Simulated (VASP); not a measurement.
# TiB (F-43m) in VASP: single point with LDA

Aim: the single point of TiB with LDA.

All numbers are computed with VASP 6.6.1; they aren't measurements. Logs are shortened: lines on timing, memory, paths and dates and some standing lists are left out, and cuts for length are marked.

**1. The cell of the first run**

Symmetry: F-43m, No. 216, cubic system. Conventional cell: a = 4.202 Å, b = 4.202 Å, c = 4.202 Å, α = 90.00°, β = 90.00°, γ = 90.00°. Ti (site symmetry -43m) has 4 B at 1.82 Å within 2.4 Å. Within 2.4 Å of B (site symmetry -43m) lie 4 Ti at 1.82 Å.

**2. Single point, LDA**

Contents of INCAR:

```
SYSTEM = TiB
PREC = Accurate
ENCUT = 500
EDIFF = 1E-6
ISMEAR = 0
SIGMA = 0.15
LREAL = .False.
LASPH = .True.
NELM = 120
ALGO = Normal
ISIF = 2
LWAVE = .False.
LCHARG = .True.
LELF = .True.
LVHAR = .True.
NBANDS = 14
GGA_COMPAT = .False.
```

Contents of KPOINTS:

```
regular mesh
0
Gamma
  22 22 22
  0 0 0
```

Contents of POSCAR:

```
TiB
1.0
    0.0000000000      2.1010000000      2.1010000000
    2.1010000000      0.0000000000      2.1010000000
    2.1010000000      2.1010000000      0.0000000000
Ti B
1 1
Direct
    0.7500000000      0.7500000000      0.7500000000
    0.0000000000      0.0000000000      0.0000000000
```

Potentials or basis: VASP PAW LDA potentials, release 64 (Ti_sv, B).

Run with:

```console
$ cat potpaw_LDA.64/Ti_sv/POTCAR potpaw_LDA.64/B/POTCAR > POTCAR
$ mpirun -np 1 vasp_std > vasp.out
```

OUTCAR:

```text
SYSTEM = TiB
   PREC = Accurate
   ENCUT = 500
   EDIFF = 1E-6
   ISMEAR = 0
   LREAL = .False.
   LASPH = .True.
   NELM = 120
   ISIF = 2

 ion  position               nearest neighbor table
   1  0.750  0.750  0.750-   2 1.82   2 1.82   2 1.82   2 1.82
   2  0.000  0.000  0.000-   1 1.82   1 1.82   1 1.82   1 1.82

  LATTYP: Found a face centered cubic cell.
 ALAT       =     4.2020000000

  Lattice vectors:

 A1 = (   0.0000000000,   2.1010000000,   2.1010000000)
 A2 = (   2.1010000000,   0.0000000000,   2.1010000000)
 A3 = (   2.1010000000,   2.1010000000,   0.0000000000)

Analysis of symmetry for initial positions (statically):
=====================================================================
 Subroutine PRICEL returns:
 Original cell was already a primitive cell.

 Routine SETGRP: Setting up the symmetry group for a
 face centered cubic supercell.

 Subroutine GETGRP returns: Found 24 space group operations
 (whereof 24 operations were pure point group operations)
 out of a pool of 48 trial point group operations.

The static configuration has the point symmetry T_d .

Analysis of symmetry for dynamics (positions and initial velocities):
=====================================================================
 Subroutine PRICEL returns:
 Original cell was already a primitive cell.

 Routine SETGRP: Setting up the symmetry group for a
 face centered cubic supercell.

 Subroutine GETGRP returns: Found 24 space group operations
 (whereof 24 operations were pure point group operations)
 out of a pool of 48 trial point group operations.

The dynamic configuration has the point symmetry T_d .

 Subroutine INISYM returns: Found 24 space group operations
 (whereof 24 operations are pure point group operations),
 and found     1 'primitive' translations

----------------------------------------------------------------------------------------

                                     Primitive cell

  volume of cell :      18.5485

  direct lattice vectors                    reciprocal lattice vectors
     0.000000000  2.101000000  2.101000000    -0.237981913  0.237981913  0.237981913
     2.101000000  0.000000000  2.101000000     0.237981913 -0.237981913  0.237981913
     2.101000000  2.101000000  0.000000000     0.237981913  0.237981913 -0.237981913

  length of vectors
     2.971262695  2.971262695  2.971262695     0.412196765  0.412196765  0.412196765

  position of ions in fractional coordinates (direct lattice)
     0.750000000  0.750000000  0.750000000
     0.000000000  0.000000000  0.000000000

  ion indices of the primitive-cell ions
   primitive index   ion index
                 1           1
                 2           2

----------------------------------------------------------------------------------------

 KPOINTS: regular mesh

Automatic generation of k-mesh.
 Grid dimensions read from file:
 generate k-points for:   22   22   22

 Generating k-lattice:

  Cartesian coordinates                     Fractional coordinates (reciprocal lattice)
    -0.010817360  0.010817360  0.010817360     0.045454545  0.000000000  0.000000000
     0.010817360 -0.010817360  0.010817360     0.000000000  0.045454545  0.000000000
     0.010817360  0.010817360 -0.010817360     0.000000000  0.000000000  0.045454545

  Length of vectors
     0.018736217  0.018736217  0.018736217

  Shift w.r.t. Gamma in fractional coordinates (k-lattice)
     0.000000000  0.000000000  0.000000000

 Subroutine IBZKPT returns following result:
 ===========================================

 Found    328 irreducible k-points:

 Following reciprocal coordinates:
            Coordinates               Weight
  0.000000  0.000000  0.000000      1.000000
  0.045455  0.000000  0.000000      8.000000
  0.090909  0.000000  0.000000      8.000000
  0.136364  0.000000  0.000000      8.000000
  0.181818  0.000000  0.000000      8.000000
  0.227273  0.000000  0.000000      8.000000
[... 16 lines left out ...]
  0.500000  0.045455  0.000000     24.000000
 -0.454545  0.045455  0.000000     24.000000
 [... further k-points ...]
   k-points           NKPTS =    328   k-points in BZ     NKDIM =    328   number of bands    NBANDS=     14
   number of dos      NEDOS =    301   number of ions     NIONS =      2
   total plane-waves  NPLWV =  13824
   dimension x,y,z NGX =    24 NGY =   24 NGZ =   24
   dimension x,y,z NGXF=    48 NGYF=   48 NGZF=   48
   ions per type =               1   1
   NGX,Y,Z   is equivalent  to a cutoff of  13.43, 13.43, 13.43 a.u.
   NGXF,Y,Z  is equivalent  to a cutoff of  26.86, 26.86, 26.86 a.u.
 SYSTEM =  TiB
   PREC   = accura    normal or accurate (medium, high low for compatibility)
   ISTART =      0    job   : 0-new  1-cont  2-samecut
   ICHARG =      2    charge: 1-file 2-atom 10-const
   ISPIN  =      1    spin polarized calculation?
   LNONCOLLINEAR =      F non collinear calculations
   LSORBIT =      F    spin-orbit coupling
   LASPH  =      T    aspherical Exc in radial PAW
   ENCUT  =  500.0 eV  36.75 Ry    6.06 a.u.   5.42  5.42  5.42*2*pi/ulx,y,z
   NELM   =    120;   NELMIN=  2; NELMDL= -5     # of ELM steps
   EDIFF  = 0.1E-05   stopping-criterion for ELM
   LREAL  =      F    real-space projection
   EDIFFG = 0.1E-04   stopping-criterion for IOM
   NSW    =      0    number of steps for IOM
   IBRION =     -1    ionic relax: 0-MD 1-quasi-New 2-CG
   NFREE  =      0    steps in history (QN), initial steepest desc. (CG)
   ISIF   =      2    stress and relaxation
   ISYM   =      2    0-nonsym 1-usesym 2-fastsym
   POTIM  = 0.5000    time-step for ionic-motion
   TEBEG  =    0.0;   TEEND  =   0.0 temperature during run
   PSTRESS=    0.0 pullay stress
   NELECT =      15.0000    total number of electrons
   NUPDOWN=      -1.0000    fix difference up-down
   EMIN   =  10.00;   EMAX   =-10.00  energy-range for DOS
   EFERMI =   0.00;   METHOD = LEGACY
   ISMEAR =     0;   SIGMA  =   0.15  broadening in eV -4-tet -1-fermi 0-gaus
   EFERMI_NEDOS =   21; number of points for ismear=-14 and -15
   IALGO  =     38    algorithm
   IMIX   =      4    mixing-type and parameters
     AMIX     =   0.40;   BMIX     =  1.00
     AMIX_MAG =   1.60;   BMIX_MAG =  1.00
  volume/ion in A,a.u.               =       9.27        62.59
  Fermi-wavevector in a.u.,A,eV,Ry     =   1.525232  2.882270 31.651671  2.326332
  Thomas-Fermi vector in A             =   2.633430
   LORBIT       =      0    0 simple, 1 ext, 2 COOP (PROOUT), +10 PAW based schemes
   GGA     = CA    functional components
   LHFCALC =     F    Hartree Fock is set to
   AEXX    =    0.0000 exact exchange contribution
   IVDW    =     0    specifies the selected vdW correction
   LEPSILON=     F    determine dielectric tensor
   LRPA    =     F    only Hartree local field effects (RPA)
 non-spin polarized calculation
 Gauss-broadening in eV      SIGMA  =   0.15
  energy-cutoff  :      500.00
  volume of cell :       18.55
 maximum number of plane-waves:       495
 NGX is ok and might be reduce to    24

 number of electron      14.9999998 magnetization

 Free energy of the ion-electron system (eV)
  ---------------------------------------------------
  ext. energy  EPLUGINS =         0.00000000
  ---------------------------------------------------
  free energy    TOTEN  =       -12.01179670 eV

  energy without entropy =      -12.00020082  energy(sigma->0) =      -12.00599876

 E-fermi :   9.2005     XC(G=0): -13.0021

 val. band max:        9.1946270072   @ k =   0.4091   0.3182   0.0000
 cond. band min:       9.2119638198   @ k =  -0.4091   0.4545   0.1364
 fundamental gap:      0.0173368126
 Fermi energy:         9.2005150822

 k-point     1 :       0.0000    0.0000    0.0000
  band No.  band energies     occupation
      1     -45.0182      2.00000
      2     -21.4846      2.00000
      3     -21.4846      2.00000
      4     -21.4846      2.00000
      5       0.3318      2.00000
      6       7.2503      2.00000
      7       7.2503      2.00000
      8       7.2503      2.00000
      9      12.4031      0.00000
     10      12.4031      0.00000
     11      21.5702      0.00000
     12      21.9206      0.00000
     13      21.9206      0.00000
     14      21.9206      0.00000

 k-point     2 :       0.0455    0.0000    0.0000
  band No.  band energies     occupation
      1     -45.0159      2.00000
      2     -21.5017      2.00000
      3     -21.4871      2.00000
      4     -21.4871      2.00000
      5       0.3905      2.00000
      6       7.2268      2.00000
      7       7.2768      2.00000
      8       7.2768      2.00000
      9      12.3773      0.00000
     10      12.3773      0.00000
     11      21.5730      0.00000
     12      21.8790      0.00000
     13      21.9372      0.00000
     14      21.9372      0.00000

 k-point     3 :       0.0909    0.0000    0.0000
  band No.  band energies     occupation
      1     -45.0089      2.00000
      2     -21.5512      2.00000
      3     -21.4943      2.00000
      4     -21.4943      2.00000
      5       0.5645      2.00000
      6       7.1605      2.00000
      7       7.3528      2.00000
      8       7.3528      2.00000
      9      12.3101      0.00000
     10      12.3101      0.00000
     11      21.3187      0.00000
     12      21.9691      0.00000
     13      21.9691      0.00000
     14      22.0234      0.00000
[... 324 lines left out ...]
 k-point    23 :       0.5000    0.0455    0.0000
  band No.  band energies     occupation
      1     -44.8955      2.00000
      2     -22.2782      2.00000
      3     -21.6134      2.00000
      4     -21.6076      2.00000
      5       3.7438      2.00000
      6       6.7785      2.00000
      7       7.9146      2.00000
      8       7.9821      2.00000
      9      13.2936      0.00000
     10      13.3314      0.00000
     11      15.0487      0.00000
     12      19.2051      0.00000
     13      19.2741      0.00000
     14      21.5908      0.00000

 k-point    24 :      -0.4545    0.0455    0.0000
  band No.  band energies     occupation
      1     -44.8964      2.00000
      2     -22.2731      2.00000
      3     -21.6158      2.00000
      4     -21.6037      2.00000
      5       3.7195      2.00000
      6       6.7718      2.00000
      7       7.9143      2.00000
      8       7.9803      2.00000
      9      13.1945      0.00000
     10      13.3732      0.00000
     11      15.1066      0.00000
     12      19.2007      0.00000
     13      19.3691      0.00000
     14      21.6056      0.00000

 [... further k-points ...]

------------------------ aborting loop because EDIFF is reached ----------------------------------------

  FORCE on cell =-STRESS in cart. coord.  units (eV):
  Direction    XX          YY          ZZ          XY          YZ          ZX
  --------------------------------------------------------------------------------------
  -------------------------------------------------------------------------------------
  Total       12.2324276     12.2324276     12.2324276      0.0000000      0.0000000     -0.0000000
  in kB     1056.6108959   1056.6108959   1056.6108959      0.0000000      0.0000000     -0.0000000
  external PRESSURE =    1056.6108959 kB  Pullay stress =       0.0000000 kB

 VOLUME and BASIS-vectors are now :
 -----------------------------------------------------------------------------
  energy-cutoff  :      500.00
  volume of cell :       18.55
      direct lattice vectors                 reciprocal lattice vectors
     0.000000000  2.101000000  2.101000000    -0.237981913  0.237981913  0.237981913
     2.101000000  0.000000000  2.101000000     0.237981913 -0.237981913  0.237981913
     2.101000000  2.101000000  0.000000000     0.237981913  0.237981913 -0.237981913

 POSITION                                       TOTAL-FORCE (eV/Angst)
 -----------------------------------------------------------------------------------
      3.15150      3.15150      3.15150        -0.000000     -0.000000     -0.000000
      0.00000      0.00000      0.00000         0.000000      0.000000      0.000000
 -----------------------------------------------------------------------------------
    total drift:                                0.000001      0.000001      0.000001

  FREE ENERGIE OF THE ION-ELECTRON SYSTEM (eV)
  ---------------------------------------------------
  free  energy   TOTEN  =       -12.0117967043 eV

  energy  without entropy=      -12.0002008222  energy(sigma->0) =      -12.00599876
```

It took 44 s on 1 thread of Intel Xeon 8481C, shared host; peak memory 0.2 GiB.

What came out:

```yaml
Free_energy: -12.0118 eV
Pressure: 105.7 GPa
Band_gap_on_the_k_mesh: zero (an odd number of electrons rules out a gap without spin polarisation)
```

Caveat: the cell stands under pressure; an odd number of electrons without spin polarisation forces a metal; a magnetic or distorted state may lie lower.
